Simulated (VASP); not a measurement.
# AlPt (Fm-3m) in VASP: single point with PBE

Aim: the single point of AlPt with PBE.

All numbers are computed with VASP 6.6.1; they aren't measurements. Logs are shortened: lines on timing, memory, paths and dates and some standing lists are left out, and cuts for length are marked.

## (1) The cell of the first run

It takes space group Fm-3m (No. 225, cubic). Conventional cell: a = 5.207 Å, b = 5.207 Å, c = 5.207 Å, α = 90.00°, β = 90.00°, γ = 90.00°. Al (site symmetry m-3m) has 6 Pt at 2.60 Å within 3.4 Å. Within 3.4 Å of Pt (site symmetry m-3m) lie 6 Al at 2.60 Å.

## (2) Single point, PBE

The input, INCAR:

```
PREC = Accurate
ENCUT = 520
EDIFF = 1E-6
ISMEAR = 0
SIGMA = 0.1
LREAL = False
LASPH = True
NELM = 100
ALGO = Normal
ISIF = 2
LWAVE = False
LCHARG = False
GGA = PE
NBANDS = 14
```

The input, KPOINTS:

```
Automatic mesh
0
Gamma
  6 6 6
```

The input, POSCAR:

```
AlPt
1.0
    0.0000000000      2.6035953300      2.6035953300
    2.6035953300      0.0000000000      2.6035953300
    2.6035953300      2.6035953300      0.0000000000
Al Pt
1 1
Direct
    0.5000000000      0.5000000000      0.5000000000
    0.0000000000      0.0000000000      0.0000000000
```

Potentials or basis: VASP PAW PBE potentials, release 64 (Al, Pt).

Run with:

```bash
$ cat potpaw_PBE.64/Al/POTCAR potpaw_PBE.64/Pt/POTCAR > POTCAR
$ mpirun -np 1 vasp_std > vasp.out
```

OUTCAR:

```text
PREC = Accurate
   ENCUT = 520
   EDIFF = 1E-6
   ISMEAR = 0
   LREAL = False
   LASPH = True
   NELM = 100
   ISIF = 2
   GGA = PE

 ion  position               nearest neighbor table
   1  0.500  0.500  0.500-   2 2.60   2 2.60   2 2.60   2 2.60   2 2.60   2 2.60
   2  0.000  0.000  0.000-   1 2.60   1 2.60   1 2.60   1 2.60   1 2.60   1 2.60

  LATTYP: Found a face centered cubic cell.
 ALAT       =     5.2071906600

  Lattice vectors:

 A1 = (   0.0000000000,   2.6035953300,   2.6035953300)
 A2 = (   2.6035953300,   0.0000000000,   2.6035953300)
 A3 = (   2.6035953300,   2.6035953300,   0.0000000000)

Analysis of symmetry for initial positions (statically):
=====================================================================
 Subroutine PRICEL returns:
 Original cell was already a primitive cell.

 Routine SETGRP: Setting up the symmetry group for a
 face centered cubic supercell.

 Subroutine GETGRP returns: Found 48 space group operations
[... 9 lines left out ...]

 Routine SETGRP: Setting up the symmetry group for a
 face centered cubic supercell.

 Subroutine GETGRP returns: Found 48 space group operations
[... 11 lines left out ...]
                                     Primitive cell

  volume of cell :      35.2980

  direct lattice vectors                    reciprocal lattice vectors
     0.000000000  2.603595330  2.603595330    -0.192042133  0.192042133  0.192042133
     2.603595330  0.000000000  2.603595330     0.192042133 -0.192042133  0.192042133
     2.603595330  2.603595330  0.000000000     0.192042133  0.192042133 -0.192042133

  length of vectors
     3.682039827  3.682039827  3.682039827     0.332626731  0.332626731  0.332626731

  position of ions in fractional coordinates (direct lattice)
     0.500000000  0.500000000  0.500000000
     0.000000000  0.000000000  0.000000000

  ion indices of the primitive-cell ions
   primitive index   ion index
                 1           1
                 2           2

----------------------------------------------------------------------------------------

 KPOINTS: Automatic mesh

Automatic generation of k-mesh.
 Grid dimensions read from file:
 generate k-points for:    6    6    6

 Generating k-lattice:

  Cartesian coordinates                     Fractional coordinates (reciprocal lattice)
    -0.032007022  0.032007022  0.032007022     0.166666667  0.000000000  0.000000000
     0.032007022 -0.032007022  0.032007022     0.000000000  0.166666667  0.000000000
     0.032007022  0.032007022 -0.032007022     0.000000000  0.000000000  0.166666667

  Length of vectors
     0.055437789  0.055437789  0.055437789

  Shift w.r.t. Gamma in fractional coordinates (k-lattice)
     0.000000000  0.000000000  0.000000000

 Subroutine IBZKPT returns following result:
 ===========================================

 Found     16 irreducible k-points:

 Following reciprocal coordinates:
            Coordinates               Weight
  0.000000  0.000000  0.000000      1.000000
  0.166667  0.000000  0.000000      8.000000
  0.333333  0.000000  0.000000      8.000000
  0.500000  0.000000  0.000000      4.000000
  0.166667  0.166667  0.000000      6.000000
  0.333333  0.166667  0.000000     24.000000
[... 8 lines left out ...]
 -0.333333  0.333333  0.166667     24.000000
 -0.333333  0.500000  0.166667     12.000000
   k-points           NKPTS =     16   k-points in BZ     NKDIM =     16   number of bands    NBANDS=     14
   number of dos      NEDOS =    301   number of ions     NIONS =      2
   total plane-waves  NPLWV =  21952
   dimension x,y,z NGX =    28 NGY =   28 NGZ =   28
   dimension x,y,z NGXF=    56 NGYF=   56 NGZF=   56
   ions per type =               1   1
   NGX,Y,Z   is equivalent  to a cutoff of  12.64, 12.64, 12.64 a.u.
   NGXF,Y,Z  is equivalent  to a cutoff of  25.28, 25.28, 25.28 a.u.
 SYSTEM =  unknown system
   PREC   = accura    normal or accurate (medium, high low for compatibility)
   ISTART =      0    job   : 0-new  1-cont  2-samecut
   ICHARG =      2    charge: 1-file 2-atom 10-const
   ISPIN  =      1    spin polarized calculation?
   LNONCOLLINEAR =      F non collinear calculations
   LSORBIT =      F    spin-orbit coupling
   LASPH  =      T    aspherical Exc in radial PAW
   ENCUT  =  520.0 eV  38.22 Ry    6.18 a.u.   6.85  6.85  6.85*2*pi/ulx,y,z
   NELM   =    100;   NELMIN=  2; NELMDL= -5     # of ELM steps
   EDIFF  = 0.1E-05   stopping-criterion for ELM
   LREAL  =      F    real-space projection
   EDIFFG = 0.1E-04   stopping-criterion for IOM
   NSW    =      0    number of steps for IOM
   IBRION =     -1    ionic relax: 0-MD 1-quasi-New 2-CG
   NFREE  =      0    steps in history (QN), initial steepest desc. (CG)
   ISIF   =      2    stress and relaxation
   ISYM   =      2    0-nonsym 1-usesym 2-fastsym
   POTIM  = 0.5000    time-step for ionic-motion
   TEBEG  =    0.0;   TEEND  =   0.0 temperature during run
   PSTRESS=    0.0 pullay stress
   NELECT =      13.0000    total number of electrons
   NUPDOWN=      -1.0000    fix difference up-down
   EMIN   =  10.00;   EMAX   =-10.00  energy-range for DOS
   EFERMI =   0.00;   METHOD = LEGACY
   ISMEAR =     0;   SIGMA  =   0.10  broadening in eV -4-tet -1-fermi 0-gaus
   EFERMI_NEDOS =   21; number of points for ismear=-14 and -15
   IALGO  =     38    algorithm
   IMIX   =      4    mixing-type and parameters
     AMIX     =   0.40;   BMIX     =  1.00
     AMIX_MAG =   1.60;   BMIX_MAG =  1.00
  volume/ion in A,a.u.               =      17.65       119.10
  Fermi-wavevector in a.u.,A,eV,Ry     =   1.173471  2.217539 18.735697  1.377035
  Thomas-Fermi vector in A             =   2.309884
   LORBIT       =      0    0 simple, 1 ext, 2 COOP (PROOUT), +10 PAW based schemes
   GGA     = PE    functional components
   LHFCALC =     F    Hartree Fock is set to
   AEXX    =    0.0000 exact exchange contribution
   IVDW    =     0    specifies the selected vdW correction
   LEPSILON=     F    determine dielectric tensor
   LRPA    =     F    only Hartree local field effects (RPA)
 non-spin polarized calculation
 Gauss-broadening in eV      SIGMA  =   0.10
  energy-cutoff  :      520.00
  volume of cell :       35.30
 maximum number of plane-waves:       960
   NGX = 13   NGY = 13   NGZ = 13

 number of electron      13.0000000 magnetization

 Free energy of the ion-electron system (eV)
  ---------------------------------------------------
  ext. energy  EPLUGINS =         0.00000000
  ---------------------------------------------------
  free energy    TOTEN  =       -11.04744912 eV

  energy without entropy =      -11.04166699  energy(sigma->0) =      -11.04455806

 E-fermi :   7.4755     XC(G=0): -11.1240

 val. band max:        7.4341410915   @ k =  -0.3333   0.1667   0.0000
 cond. band min:       7.8996115753   @ k =  -0.3333   0.3333   0.0000
 fundamental gap:      0.4654704838
 Fermi energy:         7.4754632021

 k-point     1 :       0.0000    0.0000    0.0000
  band No.  band energies     occupation
      1      -1.7869      2.00000
      2       4.4848      2.00000
      3       4.4848      2.00000
      4       4.4848      2.00000
      5       4.5569      2.00000
      6       4.5569      2.00000
      7      13.0596      0.00000
      8      13.0596      0.00000
      9      13.0596      0.00000
     10      17.5971      0.00000
     11      19.5680      0.00000
     12      19.7991      0.00000
     13      19.7991      0.00000
     14      19.7991      0.00000

 k-point     2 :       0.1667    0.0000    0.0000
  band No.  band energies     occupation
      1      -1.2695      2.00000
      2       4.2843      2.00000
      3       4.3276      2.00000
      4       4.3276      2.00000
      5       4.7409      2.00000
      6       4.7409      2.00000
      7      11.1371      0.00000
      8      13.5356      0.00000
      9      13.5356      0.00000
     10      16.6915      0.00000
     11      18.8226      0.00000
     12      18.8226      0.00000
     13      19.6806      0.00000
     14      20.8845      0.00000

 k-point     3 :       0.3333    0.0000    0.0000
  band No.  band energies     occupation
      1       0.1836      2.00000
      2       3.7361      2.00000
      3       3.9495      2.00000
      4       3.9495      2.00000
      5       5.2884      2.00000
      6       5.2884      2.00000
      7       8.0464      0.00000
      8      14.2743      0.00000
      9      14.2743      0.00000
     10      15.0679      0.00000
     11      16.9868      0.00000
     12      16.9868      0.00000
     13      20.1293      0.00000
     14      21.4069      0.00000
[... 188 lines left out ...]
 k-point    15 :      -0.3333    0.3333    0.1667
  band No.  band energies     occupation
      1       2.0903      2.00000
      2       2.9916      2.00000
      3       3.9596      2.00000
      4       4.2202      2.00000
      5       5.6574      2.00000
      6       6.2426      2.00000
      7       6.8587      2.00000
      8       9.5392      0.00000
      9      10.5898      0.00000
     10      16.5329      0.00000
     11      17.7811      0.00000
     12      19.1988      0.00000
     13      20.2349      0.00000
     14      21.8516      0.00000

 k-point    16 :      -0.3333    0.5000    0.1667
  band No.  band energies     occupation
      1       1.6981      2.00000
      2       3.6782      2.00000
      3       4.2283      2.00000
      4       4.3214      2.00000
      5       5.9247      2.00000
      6       6.4190      2.00000
      7       7.1250      2.00000
      8       8.6216      0.00000
      9       9.1710      0.00000
     10      15.9309      0.00000
     11      17.3119      0.00000
     12      20.0241      0.00000
     13      21.2823      0.00000
     14      24.1406      0.00000

------------------------ aborting loop because EDIFF is reached ----------------------------------------

  FORCE on cell =-STRESS in cart. coord.  units (eV):
  Direction    XX          YY          ZZ          XY          YZ          ZX
  --------------------------------------------------------------------------------------
  -------------------------------------------------------------------------------------
  Total       -1.2104922     -1.2104922     -1.2104922      0.0000000     -0.0000000      0.0000000
  in kB      -54.9442361    -54.9442361    -54.9442361      0.0000000     -0.0000000      0.0000000
  external PRESSURE =     -54.9442361 kB  Pullay stress =       0.0000000 kB

 VOLUME and BASIS-vectors are now :
 -----------------------------------------------------------------------------
  energy-cutoff  :      520.00
  volume of cell :       35.30
      direct lattice vectors                 reciprocal lattice vectors
     0.000000000  2.603595330  2.603595330    -0.192042133  0.192042133  0.192042133
     2.603595330  0.000000000  2.603595330     0.192042133 -0.192042133  0.192042133
     2.603595330  2.603595330  0.000000000     0.192042133  0.192042133 -0.192042133

 POSITION                                       TOTAL-FORCE (eV/Angst)
 -----------------------------------------------------------------------------------
      2.60360      2.60360      2.60360        -0.000000     -0.000000     -0.000000
      0.00000      0.00000      0.00000         0.000000      0.000000      0.000000
 -----------------------------------------------------------------------------------
    total drift:                               -0.000000      0.000000      0.000000

  FREE ENERGIE OF THE ION-ELECTRON SYSTEM (eV)
  ---------------------------------------------------
  free  energy   TOTEN  =       -11.0474491224 eV

  energy  without entropy=      -11.0416669897  energy(sigma->0) =      -11.04455806
```

It took 5.3 s on 1 thread of Intel Xeon Platinum 8488C (Sapphire Rapids), shared host; peak memory 0.15 GiB.

Results:

| Property | Result |
| --- | --- |
| Free energy | -11.0474 eV |
| Pressure | -5.5 GPa |

Levels at points of the mesh, in eV from the Fermi level:
| k point | band 4 | band 5 | band 6 | band 7 | band 8 | band 9 |
| --- | --- | --- | --- | --- | --- | --- |
| (0.00, 0.00, 0.00) | -2.99 | -2.92 | -2.92 | 5.58 | 5.58 | 5.58 |
| (0.50, 0.00, 0.00) | -3.70 | -1.87 | -1.87 | -0.94 | 6.83 | 6.83 |
| (0.50, 0.50, 0.00) | -2.40 | -1.55 | -1.55 | -0.57 | 1.76 | 1.76 |

Caveat: spin-orbit coupling is left out, which moves the levels of the heavy elements.
